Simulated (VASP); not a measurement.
Here is a VASP 6.6.1 calculation.

File INCAR:

```
SYSTEM = HfB
ALGO     = Normal         ! electronic algorithm
EDIFF    = 1E-6           ! SCF threshold, eV
ENCUT    = 500            ! plane-wave cutoff, eV
GGA      = PE             ! functional
GGA_COMPAT= .FALSE.      
ISIF     = 2              ! what is computed and relaxed
ISMEAR   = 0              ! smearing method
LASPH    = .TRUE.         ! aspherical terms in the spheres
LCHARG   = .FALSE.        ! write CHGCAR
LREAL    = .FALSE.        ! projectors in reciprocal space
LWAVE    = .FALSE.        ! write WAVECAR
NBANDS   = 14             ! bands
NELM     = 120            ! most SCF steps
PREC     = Accurate       ! precision mode
SIGMA    = 0.15           ! smearing width, eV
```

File KPOINTS:

```
k-points
0
G
  18 18 18
  0 0 0
```

Contents of POSCAR:

```
HfB
1.0
    0.0000000000      2.1945000000      2.4255000000
    2.1945000000      0.0000000000      2.4255000000
    2.1945000000      2.1945000000      0.0000000000
Hf B
1 1
Direct
    0.5000000000      0.5000000000      0.5000000000
    0.0000000000      0.0000000000      0.0000000000
```

Potentials or basis: VASP PAW PBE potentials, release 64 (Hf_pv, B).

Launch:

```console
$ cat potpaw_PBE.64/Hf_pv/POTCAR potpaw_PBE.64/B/POTCAR > POTCAR
$ mpirun -np 1 vasp_std > vasp.out
```

Question: Predict the band gap on the k mesh.

Answer: Zero (an odd number of electrons rules out a gap without spin polarisation).

Question: Predict the pressure.

Answer: 51.2 GPa.

Stress tensor (GPa, compression positive):
```
70.63  0.00  0.00
 0.00 70.63  0.00
 0.00  0.00 12.27
```

Caveat: the cell differs from its parent crystal (strain -0.050 along x and y, +0.050 along z); the stress differs along the axes, from 12 to 71 GPa; spin-orbit coupling is left out, which moves the levels of the heavy elements; an odd number of electrons without spin polarisation forces a metal; a magnetic or distorted state may lie lower.

Cost: the PBE single point behind this (2 atoms in its input) took 1.9 min of wall time on one MPI rank of Intel Xeon (Emerald Rapids). The host was shared with other jobs, which can slow a run.
